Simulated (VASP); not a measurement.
# SnH2 (Fm-3m) in VASP: a series of runs, part 2 of 2

VASP 6.6.1. Earlier steps stand in the parts before.

### Step 3. Single point, PBE

Contents of INCAR:

```
PREC = Accurate ; ENCUT = 500
EDIFF = 1E-6 ; ISMEAR = 1
SIGMA = 0.5 ; LREAL = F
LASPH = T ; NELM = 120
ALGO = Normal ; ISIF = 2
LWAVE = F ; LCHARG = F
GGA = PE ; NBANDS = 15
GGA_COMPAT = F
```

Contents of KPOINTS:

```
regular mesh
0
Gamma
  6 6 6
```

Contents of POSCAR:

```
SnH2
1.0
    0.0000000000      2.6545080109      2.6545080109
    2.6545080109      0.0000000000      2.6545080109
    2.6545080109      2.6545080109      0.0000000000
Sn H
1 2
Direct
    0.0000000000      0.0000000000      0.0000000000
    0.2500000000      0.2500000000      0.2500000000
    0.7500000000      0.7500000000      0.7500000000
```

Potentials or basis: VASP PAW PBE potentials, release 64 (Sn_d, H).

Launch:

```bash
> cat potpaw_PBE.64/Sn_d/POTCAR potpaw_PBE.64/H/POTCAR > POTCAR
> mpirun -np 1 vasp_std > vasp.out
```

OUTCAR:

```text
PREC = Accurate
   ENCUT = 500
   EDIFF = 1E-6
   ISMEAR = 1
   LREAL = F
   LASPH = T
   NELM = 120
   ISIF = 2
   GGA = PE

 ion  position               nearest neighbor table
   1  0.000  0.000  0.000-   3 2.30   3 2.30   3 2.30   2 2.30   3 2.30   2 2.30   2 2.30   2 2.30

   2  0.250  0.250  0.250-   1 2.30   1 2.30   1 2.30   1 2.30
   3  0.750  0.750  0.750-   1 2.30   1 2.30   1 2.30   1 2.30

  LATTYP: Found a face centered cubic cell.
 ALAT       =     5.3090160218

  Lattice vectors:

 A1 = (   0.0000000000,   2.6545080109,   2.6545080109)
 A2 = (   2.6545080109,   0.0000000000,   2.6545080109)
 A3 = (   2.6545080109,   2.6545080109,   0.0000000000)

Analysis of symmetry for initial positions (statically):
=====================================================================
 Subroutine PRICEL returns:
 Original cell was already a primitive cell.

 Routine SETGRP: Setting up the symmetry group for a
 face centered cubic supercell.

 Subroutine GETGRP returns: Found 48 space group operations
 (whereof 48 operations were pure point group operations)
 out of a pool of 48 trial point group operations.

The static configuration has the point symmetry O_h .

Analysis of symmetry for dynamics (positions and initial velocities):
=====================================================================
 Subroutine PRICEL returns:
 Original cell was already a primitive cell.

 Routine SETGRP: Setting up the symmetry group for a
 face centered cubic supercell.

 Subroutine GETGRP returns: Found 48 space group operations
 (whereof 48 operations were pure point group operations)
 out of a pool of 48 trial point group operations.

The dynamic configuration has the point symmetry O_h .

 Subroutine INISYM returns: Found 48 space group operations
 (whereof 48 operations are pure point group operations),
 and found     1 'primitive' translations
[... 114 lines left out ...]
   LHFCALC =     F    Hartree Fock is set to
   AEXX    =    0.0000 exact exchange contribution
   IVDW    =     0    specifies the selected vdW correction
   LEPSILON=     F    determine dielectric tensor
   LRPA    =     F    only Hartree local field effects (RPA)
 non-spin polarized calculation
 Methfessel and Paxton  Order N= 1 SIGMA  =   0.50
  energy-cutoff  :      500.00
  volume of cell :       37.41
 maximum number of plane-waves:       960
   NGX = 13   NGY = 13   NGZ = 13

 number of electron      15.9999996 magnetization

 Free energy of the ion-electron system (eV)
  ---------------------------------------------------
  ext. energy  EPLUGINS =         0.00000000
  ---------------------------------------------------
  free energy    TOTEN  =        -9.08312578 eV

  energy without entropy =       -9.09726262  energy(sigma->0) =       -9.08783806

 E-fermi :   6.1457     XC(G=0):  -9.7488

 val. band max:        6.0551197984   @ k =  -0.3333   0.3333   0.1667
 cond. band min:       6.5019611779   @ k =   0.5000   0.5000   0.0000
 fundamental gap:      0.4468413795
 Fermi energy:         6.1457390182

 k-point     1 :       0.0000    0.0000    0.0000
  band No.  band energies     occupation
      1     -15.7258      2.00000
      2     -15.7258      2.00000
      3     -15.7258      2.00000
      4     -15.6979      2.00000
      5     -15.6979      2.00000
      6      -5.5315      2.00000
      7       5.0769      2.01000
      8      10.6564     -0.00000
      9      10.6564     -0.00000
     10      10.6564     -0.00000
     11      11.2632     -0.00000
     12      14.0991     -0.00000
     13      14.0991     -0.00000
     14      14.0991     -0.00000
[... 257 lines left out ...]
      2     -15.7208      2.00000
      3     -15.6887      2.00000
      4     -15.6806      2.00000
      5     -15.6579      2.00000
      6      -0.1066      2.00000
      7       0.0572      2.00000
      8       1.6349      2.00000
      9       5.4232      2.06004
     10       9.2212     -0.00000
     11      12.6101     -0.00000
     12      13.4289     -0.00000
     13      18.0617      0.00000
     14      21.0337      0.00000
     15      22.0077      0.00000

------------------------ aborting loop because EDIFF is reached ----------------------------------------

  FORCE on cell =-STRESS in cart. coord.  units (eV):
  Direction    XX          YY          ZZ          XY          YZ          ZX
  --------------------------------------------------------------------------------------
  -------------------------------------------------------------------------------------
  Total        0.3552357      0.3552357      0.3552357     -0.0000000      0.0000000     -0.0000000
  in kB       15.2140598     15.2140598     15.2140598     -0.0000000      0.0000000     -0.0000000
  external PRESSURE =      15.2140598 kB  Pullay stress =       0.0000000 kB

 VOLUME and BASIS-vectors are now :
 -----------------------------------------------------------------------------
  energy-cutoff  :      500.00
  volume of cell :       37.41
      direct lattice vectors                 reciprocal lattice vectors
     0.000000000  2.654508011  2.654508011    -0.188358821  0.188358821  0.188358821
     2.654508011  0.000000000  2.654508011     0.188358821 -0.188358821  0.188358821
     2.654508011  2.654508011  0.000000000     0.188358821  0.188358821 -0.188358821

 POSITION                                       TOTAL-FORCE (eV/Angst)
 -----------------------------------------------------------------------------------
      0.00000      0.00000      0.00000         0.000000     -0.000000      0.000000
      1.32725      1.32725      1.32725         0.000000      0.000000      0.000000
      3.98176      3.98176      3.98176        -0.000000     -0.000000     -0.000000
 -----------------------------------------------------------------------------------
    total drift:                               -0.000000     -0.000000      0.000000

  FREE ENERGIE OF THE ION-ELECTRON SYSTEM (eV)
  ---------------------------------------------------
  free  energy   TOTEN  =        -9.0831257786 eV

  energy  without entropy=       -9.0972626156  energy(sigma->0) =       -9.08783806
```

stdout:

```text
POSCAR found type information on POSCAR SnH
 POSCAR found :  2 types and       3 ions
 scaLAPACK will be used
 LDA part: xc-table for (Slater+PW92), standard interpolation
 POSCAR, INCAR and KPOINTS ok, starting setup
 FFT: planning ... GRIDC
 FFT: planning ... GRID_SOFT
 FFT: planning ... GRID
 WAVECAR not read
 entering main loop
```

Run time: 7.8 s. Hardware: 1 thread of Intel Xeon 8481C, shared host; peak memory 0.15 GiB.

Results:

```yaml
Free_energy: -9.0831 eV
Pressure: 1.5 GPa
Band_gap_on_the_k_mesh: zero (bands 8 and 9 overlap by 5.23 eV)
```

Caveat: the structure was generated, so it needn't be the stable form of SnH2; spin-orbit coupling is left out, which moves the levels of the heavy elements.

The gap in the log of VASP goes by the Fermi energy; the results here count the filled bands.